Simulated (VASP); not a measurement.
# Si16Ni16H (a cell with a defect) in VASP: relaxation of the atoms with PBE

Aim: the relaxation of the atoms of Si16Ni16H (a cell with a defect) with PBE.

All numbers are computed with VASP 6.6.1; they aren't measurements. Logs are shortened: lines on timing, memory, paths and dates and some standing lists are left out, and cuts for length are marked.

**1. The cell of the first run**

The cell holds a defect, 33 atoms: a = 8.324 Å, b = 8.324 Å, c = 8.324 Å, α = 103.76°, β = 131.83°, γ = 95.47°.

**2. Relaxation of the atoms, PBE**

Contents of INCAR:

```
  ALGO = Normal
  EDIFF = 1E-7
  EDIFFG = -0.02
  ENCUT = 450
  GGA = PE
  GGA_COMPAT = False
  IBRION = 2
  ISIF = 2
  ISMEAR = 1
  LASPH = True
  LCHARG = False
  LREAL = Auto
  LWAVE = False
  NELM = 120
  NELMIN = 4
  NSW = 90
  PREC = Accurate
  SIGMA = 0.1
```

Contents of KPOINTS:

```
k-points
0
Gamma
  1 1 1
```

Contents of POSCAR:

```
Si16Ni16H
1.0
   -5.1384090200      3.3970617200      5.5985037800
    5.1384090200     -3.3970617200      5.5985037800
    5.1384090200      3.3970617200     -5.5985037800
Si Ni H
16 16 1
Direct
    0.1679189600      0.2033717900      0.7854528300
    0.1679189600      0.7033717900      0.2854528300
    0.6679189600      0.2033717900      0.2854528300
    0.6679189600      0.7033717900      0.7854528300
    0.3320810400      0.2966282100      0.2145471700
    0.3320810400      0.7966282100      0.7145471700
    0.8320810400      0.2966282100      0.7145471700
    0.8320810400      0.7966282100      0.2145471700
    0.3320810400      0.1175338600      0.5354528300
    0.3320810400      0.6175338600      0.0354528300
    0.8320810400      0.1175338600      0.0354528300
    0.8320810400      0.6175338600      0.5354528300
    0.1679189600      0.3824661400      0.4645471700
    0.1679189600      0.8824661400      0.9645471700
    0.6679189600      0.3824661400      0.9645471700
    0.6679189600      0.8824661400      0.4645471700
    0.4692867000      0.0984900700      0.8792033700
    0.4692867000      0.5984900700      0.3792033700
    0.9692867000      0.0984900700      0.3792033700
    0.9692867000      0.5984900700      0.8792033700
    0.0307133000      0.4015099300      0.1207966300
    0.0307133000      0.9015099300      0.6207966300
    0.5307133000      0.4015099300      0.6207966300
    0.5307133000      0.9015099300      0.1207966300
    0.0307133000      0.4099166700      0.6292033700
    0.0307133000      0.9099166700      0.1292033700
    0.5307133000      0.4099166700      0.1292033700
    0.5307133000      0.9099166700      0.6292033700
    0.4692867000      0.0900833300      0.3707966300
    0.4692867000      0.5900833300      0.8707966300
    0.9692867000      0.0900833300      0.8707966300
    0.9692867000      0.5900833300      0.3707966300
    0.3290010000      0.6062760000      0.5272750000
```

Potentials or basis: VASP PAW PBE potentials, release 64 (Si, Ni, H).

Command:

```
cat potpaw_PBE.64/Si/POTCAR potpaw_PBE.64/Ni/POTCAR potpaw_PBE.64/H/POTCAR > POTCAR
mpirun -np 8 vasp_gam > vasp.out
```

OUTCAR:

```text
EDIFF = 1E-7
   EDIFFG = -0.02
   ENCUT = 450
   GGA = PE
   IBRION = 2
   ISIF = 2
   ISMEAR = 1
   LASPH = True
   LREAL = Auto
   NELM = 120
   NELMIN = 4
   NSW = 90
   PREC = Accurate

 ion  position               nearest neighbor table
   1  0.168  0.203  0.785-  22 2.29  25 2.33  27 2.33  31 2.39  19 2.41  17 2.41   5 2.68   7 2.68

   2  0.168  0.703  0.285-  33 1.97  21 2.29  28 2.33  26 2.33  32 2.39  20 2.41  18 2.41   8 2.68
                             6 2.68
   3  0.668  0.203  0.285-  24 2.29  25 2.33  27 2.33  29 2.39  17 2.41  19 2.41   5 2.68   7 2.68
[... 44 lines left out ...]
                            30 2.71  32 2.71
  26  0.031  0.910  0.129-  14 2.29   4 2.33   2 2.33   8 2.39  11 2.41   9 2.41  19 2.66  20 2.66
                            29 2.71  31 2.71
  27  0.531  0.410  0.129-  15 2.29   3 2.33   1 2.33   5 2.39  10 2.41  12 2.41  17 2.66  18 2.66
                            30 2.71  32 2.71
  28  0.531  0.910  0.629-  16 2.29   4 2.33   2 2.33   6 2.39   9 2.41  11 2.41  17 2.66  18 2.66
                            29 2.71  31 2.71
  29  0.469  0.090  0.371-   9 2.29   7 2.33   5 2.33   3 2.39  16 2.41  14 2.41  23 2.66  24 2.66
                            26 2.71  28 2.71
  30  0.469  0.590  0.871-  10 2.29   8 2.33   6 2.33   4 2.39  15 2.41  13 2.41  23 2.66  24 2.66
                            25 2.71  27 2.71
  31  0.969  0.090  0.871-  11 2.29   7 2.33   5 2.33   1 2.39  14 2.41  16 2.41  21 2.66  22 2.66
                            26 2.71  28 2.71
  32  0.969  0.590  0.371-  12 2.29   8 2.33   6 2.33   2 2.39  13 2.41  15 2.41  21 2.66  22 2.66
                            25 2.71  27 2.71
  33  0.329  0.606  0.527-  13 1.92   6 1.92   2 1.97   4 1.97

  LATTYP: Found a body centered orthorhombic cell.
 ALAT       =     6.7941234400
 B/A-ratio  =     1.5126039629
 C/A-ratio  =     1.6480429976

  Lattice vectors:

 A1 = (   5.1384090200,   3.3970617200,   5.5985037800)
 A2 = (  -5.1384090200,  -3.3970617200,   5.5985037800)
 A3 = (   5.1384090200,  -3.3970617200,  -5.5985037800)

Analysis of symmetry for initial positions (statically):
=====================================================================
 Subroutine PRICEL returns:
 Original cell was already a primitive cell.

 Routine SETGRP: Setting up the symmetry group for a
 body centered orthorhombic supercell.

 Subroutine GETGRP returns: Found  2 space group operations
 (whereof  1 operations were pure point group operations)
 out of a pool of  8 trial point group operations.

The static configuration has the point symmetry C_1 .
 The point group associated with its full space group is C_1h.

Analysis of symmetry for dynamics (positions and initial velocities):
=====================================================================
 Subroutine PRICEL returns:
 Original cell was already a primitive cell.

 Routine SETGRP: Setting up the symmetry group for a
 body centered orthorhombic supercell.

 Subroutine GETGRP returns: Found  2 space group operations
 (whereof  1 operations were pure point group operations)
 out of a pool of  8 trial point group operations.

The dynamic configuration has the point symmetry C_1 .
 The point group associated with its full space group is C_1h.

 Subroutine INISYM returns: Found  2 space group operations
 (whereof  1 operations are pure point group operations),
 and found     1 'primitive' translations

----------------------------------------------------------------------------------------

                                     Primitive cell

  volume of cell :     390.8986

  direct lattice vectors                    reciprocal lattice vectors
    -5.138409020  3.397061720  5.598503780     0.000000000  0.147186022  0.089309576
     5.138409020 -3.397061720  5.598503780     0.097306384  0.000000000  0.089309576
     5.138409020  3.397061720 -5.598503780     0.097306384  0.147186022  0.000000000

  length of vectors
     8.323852483  8.323852483  8.323852483     0.172162497  0.132078510  0.176443354

  position of ions in fractional coordinates (direct lattice)
     0.167918960  0.203371790  0.785452830
     0.167918960  0.703371790  0.285452830
     0.667918960  0.203371790  0.285452830
     0.667918960  0.703371790  0.785452830
     0.332081040  0.296628210  0.214547170
     0.332081040  0.796628210  0.714547170
[... 25 lines left out ...]
     0.969286700  0.590083330  0.370796630
     0.329001000  0.606276000  0.527275000

  ion indices of the primitive-cell ions
[... 49 lines left out ...]

  Length of vectors
     0.172162497  0.132078510  0.176443354

  Shift w.r.t. Gamma in fractional coordinates (k-lattice)
     0.000000000  0.000000000  0.000000000

 Subroutine IBZKPT returns following result:
 ===========================================

 Found      1 irreducible k-points:

 Following reciprocal coordinates:
            Coordinates               Weight
  0.000000  0.000000  0.000000      1.000000
   k-points           NKPTS =      1   k-points in BZ     NKDIM =      1   number of bands    NBANDS=    136
   number of dos      NEDOS =    301   number of ions     NIONS =     33
   total plane-waves  NPLWV = 216000
   dimension x,y,z NGX =    60 NGY =   60 NGZ =   60
   dimension x,y,z NGXF=   120 NGYF=  120 NGZF=  120
   ions per type =              16  16   1
   NGX,Y,Z   is equivalent  to a cutoff of  11.98, 11.98, 11.98 a.u.
   NGXF,Y,Z  is equivalent  to a cutoff of  23.97, 23.97, 23.97 a.u.
 SYSTEM =  unknown system
   PREC   = accura    normal or accurate (medium, high low for compatibility)
   ISTART =      0    job   : 0-new  1-cont  2-samecut
   ICHARG =      2    charge: 1-file 2-atom 10-const
   ISPIN  =      1    spin polarized calculation?
   LNONCOLLINEAR =      F non collinear calculations
   LSORBIT =      F    spin-orbit coupling
   LASPH  =      T    aspherical Exc in radial PAW
   ENCUT  =  450.0 eV  33.07 Ry    5.75 a.u.  14.40 14.40 14.40*2*pi/ulx,y,z
   NELM   =    120;   NELMIN=  4; NELMDL= -5     # of ELM steps
   EDIFF  = 0.1E-06   stopping-criterion for ELM
   LREAL  =      T    real-space projection
   EDIFFG = -.2E-01   stopping-criterion for IOM
   NSW    =     90    number of steps for IOM
   IBRION =      2    ionic relax: 0-MD 1-quasi-New 2-CG
   NFREE  =      1    steps in history (QN), initial steepest desc. (CG)
   ISIF   =      2    stress and relaxation
   ISYM   =      2    0-nonsym 1-usesym 2-fastsym
   POTIM  = 0.5000    time-step for ionic-motion
   TEBEG  =    0.0;   TEEND  =   0.0 temperature during run
   PSTRESS=    0.0 pullay stress
   NELECT =     225.0000    total number of electrons
   NUPDOWN=      -1.0000    fix difference up-down
   EMIN   =  10.00;   EMAX   =-10.00  energy-range for DOS
   EFERMI =   0.00;   METHOD = LEGACY
   ISMEAR =     1;   SIGMA  =   0.10  broadening in eV -4-tet -1-fermi 0-gaus
   EFERMI_NEDOS =   21; number of points for ismear=-14 and -15
   IALGO  =     38    algorithm
   IMIX   =      4    mixing-type and parameters
     AMIX     =   0.40;   BMIX     =  1.00
     AMIX_MAG =   1.60;   BMIX_MAG =  1.00
  volume/ion in A,a.u.               =      11.85        79.94
  Fermi-wavevector in a.u.,A,eV,Ry     =   1.361803  2.573435 25.232108  1.854508
  Thomas-Fermi vector in A             =   2.488348
   LORBIT       =      0    0 simple, 1 ext, 2 COOP (PROOUT), +10 PAW based schemes
   GGA     = PE    functional components
   LHFCALC =     F    Hartree Fock is set to
   AEXX    =    0.0000 exact exchange contribution
   IVDW    =     0    specifies the selected vdW correction
   LEPSILON=     F    determine dielectric tensor
   LRPA    =     F    only Hartree local field effects (RPA)
 conjugate gradient relaxation of ions
 non-spin polarized calculation
 Methfessel and Paxton  Order N= 1 SIGMA  =   0.10
  energy-cutoff  :      450.00
  volume of cell :      390.90
 maximum number of plane-waves:      4235
 NGX is ok and might be reduce to    60
   NGX = 29   NGY = 29   NGZ = 29

--------------------------------------- Ionic step        1  -------------------------------------------

 number of electron     225.0000004 magnetization

 Free energy of the ion-electron system (eV)
  ---------------------------------------------------
  ext. energy  EPLUGINS =         0.00000000
  ---------------------------------------------------
  free energy    TOTEN  =      -190.94588261 eV

  energy without entropy =     -190.93106236  energy(sigma->0) =     -190.94094253

------------------------ aborting loop because EDIFF is reached ----------------------------------------

  FORCE on cell =-STRESS in cart. coord.  units (eV):
  Direction    XX          YY          ZZ          XY          YZ          ZX
  --------------------------------------------------------------------------------------
  -------------------------------------------------------------------------------------
  Total        1.9730503    -17.9649546     18.2155523      0.0000000      0.0000000      3.0802300
  in kB        8.0869483    -73.6330229     74.6601487      0.0000000      0.0000000     12.6249498
  external PRESSURE =       3.0380247 kB  Pullay stress =       0.0000000 kB
[... 182 lines left out ...]
  FREE ENERGIE OF THE ION-ELECTRON SYSTEM (eV)
  ---------------------------------------------------
  free  energy   TOTEN  =      -191.1290402348 eV

  energy  without entropy=     -191.0902126571  energy(sigma->0) =     -191.11609771

[... ionic steps 4 to 41 ...]

--------------------------------------- Ionic step       42  -------------------------------------------

 number of electron     224.9999973 magnetization

------------------------ aborting loop because EDIFF is reached ----------------------------------------
[... 129 lines left out ...]
--------------------------------------- Ionic step       44  -------------------------------------------

 number of electron     224.9999972 magnetization

 Free energy of the ion-electron system (eV)
  ---------------------------------------------------
  ext. energy  EPLUGINS =         0.00000000
  ---------------------------------------------------
  free energy    TOTEN  =      -191.92793812 eV

  energy without entropy =     -191.90077964  energy(sigma->0) =     -191.91888529

 E-fermi :  10.6328     XC(G=0): -12.2056

 val. band max:       10.4099288663   @ k =   0.0000   0.0000   0.0000
 cond. band min:      10.6590076639   @ k =   0.0000   0.0000   0.0000
 fundamental gap:      0.2490787976
 Fermi energy:        10.6327506469

 k-point     1 :       0.0000    0.0000    0.0000
  band No.  band energies     occupation
      1      -2.7171      2.00000
      2      -0.8468      2.00000
      3      -0.7600      2.00000
      4      -0.0433      2.00000
      5       0.6166      2.00000
      6       0.7050      2.00000
[... 116 lines left out ...]
    123      12.4110     -0.00000
    124      12.4281     -0.00000
 [bands above 124 left out]

------------------------ aborting loop because EDIFF is reached ----------------------------------------

  FORCE on cell =-STRESS in cart. coord.  units (eV):
  Direction    XX          YY          ZZ          XY          YZ          ZX
  --------------------------------------------------------------------------------------
  -------------------------------------------------------------------------------------
  Total        4.3087005    -19.7476233     15.1629717      0.0000000      0.0000000      1.9479255
  in kB       17.6600860    -80.9396536     62.1485255      0.0000000      0.0000000      7.9839693
  external PRESSURE =      -0.3770140 kB  Pullay stress =       0.0000000 kB
[... 48 lines left out ...]
  FREE ENERGIE OF THE ION-ELECTRON SYSTEM (eV)
  ---------------------------------------------------
  free  energy   TOTEN  =      -191.9279381182 eV

  energy  without entropy=     -191.9007796401  energy(sigma->0) =     -191.91888529

 reached required accuracy - stopping structural energy minimisation
```

Wall time 16 min (8 MPI ranks of AMD EPYC 7R43 (Zen 3), shared host); peak memory 0.18 GiB.

Results:

```
Free energy                  : -191.9279 eV
Energy gained by relaxing    : 29.8 meV/atom
Ionic steps                  : 44
Pressure after relaxing      : 0.0 GPa
Largest force after relaxing : 0.015 eV/Å
Band gap on the k mesh       : zero (an odd number of electrons rules out a gap without spin polarisation)
```

Forces in eV/Å, atoms in the order of the input:
```
Si   0.005  0.000  0.000
Si  -0.003 -0.003  0.001
Si   0.005  0.000  0.000
Si  -0.003  0.003  0.001
Si  -0.001  0.000  0.000
Si   0.002  0.000 -0.005
Si   0.001  0.000  0.002
Si  -0.002  0.000 -0.005
Si  -0.001  0.001 -0.004
Si   0.003 -0.002  0.005
Si  -0.001 -0.001 -0.004
Si   0.003  0.002  0.005
Si  -0.002  0.000 -0.004
Si   0.000  0.000 -0.001
Si  -0.003  0.000 -0.003
Si   0.000  0.000  0.003
Ni  -0.002  0.000 -0.003
Ni   0.003  0.000  0.002
Ni   0.007  0.000  0.003
Ni  -0.002  0.000  0.000
Ni  -0.002  0.000 -0.003
Ni   0.001 -0.002 -0.001
Ni  -0.002  0.000 -0.003
Ni   0.001  0.002 -0.001
Ni   0.000  0.000  0.002
Ni   0.000  0.000 -0.005
Ni   0.003  0.000  0.002
Ni   0.002  0.000 -0.002
Ni   0.001 -0.002  0.002
Ni  -0.002  0.003  0.001
Ni   0.001  0.002  0.002
Ni  -0.002 -0.003  0.001
H   -0.009  0.000  0.012
```

Step by step:
```tsv
step	energy change (eV)	largest force (eV/Å)	pressure (GPa)
1	0.0000	0.6373	0.30
3	-0.1832	0.4770	-0.17
5	-0.2388	0.5525	-0.44
7	-0.3636	0.7477	-0.35
9	-0.4883	0.4595	-0.24
11	-0.5441	0.6298	-0.07
13	-0.6980	0.4481	0.16
15	-0.7839	0.6165	0.09
17	-0.8265	0.2467	0.06
19	-0.8499	0.1968	0.05
21	-0.8656	0.1901	0.03
23	-0.8804	0.1988	-0.02
25	-0.9007	0.2015	-0.09
27	-0.9033	0.2506	-0.13
29	-0.9271	0.2102	-0.17
31	-0.9541	0.1426	-0.10
33	-0.9687	0.1264	-0.01
35	-0.9773	0.0859	-0.05
37	-0.9801	0.0558	-0.07
39	-0.9811	0.0411	-0.05
41	-0.9817	0.0299	-0.05
43	-0.9819	0.0213	-0.05
44	-0.9821	0.0151	-0.04
```

Final structure:
```
Si Ni H
1.0
    -5.13841    3.39706    5.59850
     5.13841   -3.39706    5.59850
     5.13841    3.39706   -5.59850
Si Ni H
16 16 1
Direct
  0.17142 0.20768 0.78617
  0.17426 0.70798 0.28631
  0.67151 0.20768 0.28626
  0.67167 0.70798 0.78372
  0.33567 0.29298 0.20731
  0.34598 0.80730 0.71132
  0.83456 0.29195 0.70739
  0.83594 0.79571 0.20977
  0.33859 0.11848 0.53762
  0.33653 0.61964 0.03955
  0.83086 0.11848 0.02989
  0.83009 0.61964 0.53311
  0.16958 0.36566 0.44608
  0.17346 0.88250 0.95904
  0.67324 0.38267 0.95943
  0.67387 0.88093 0.45707
  0.47339 0.10425 0.88085
  0.47076 0.59788 0.37712
  0.97158 0.09742 0.37584
  0.97221 0.59873 0.87652
  0.03554 0.40359 0.11617
  0.03689 0.90286 0.61697
  0.53742 0.40359 0.61805
  0.53589 0.90286 0.11597
  0.03468 0.40942 0.62474
  0.03614 0.91256 0.12642
  0.53623 0.41395 0.12772
  0.53911 0.91449 0.62538
  0.47132 0.08775 0.36552
  0.47303 0.59151 0.86860
  0.97224 0.08775 0.86643
  0.97291 0.59151 0.36848
  0.19246 0.57891 0.63646
```

Levels at points of the mesh, in eV from the Fermi level:
| k point | band 109 | band 110 | band 111 | band 112 | band 113 | band 114 | band 115 | band 116 |
| --- | --- | --- | --- | --- | --- | --- | --- | --- |
| (0.00, 0.00, 0.00) | -1.33 | -1.25 | -0.30 | -0.22 | 0.03 | 0.05 | 0.06 | 0.08 |

Caveat: the k points lie up to 1.08 Å⁻¹ apart, too coarse for converged energies and pressures of a metal; an odd number of electrons without spin polarisation forces a metal; a magnetic or distorted state may lie lower. Spin polarisation is off, so any magnetic state and its effect on volume and gap are missing.

The gap in the log of VASP goes by the Fermi energy; the results here count the filled bands.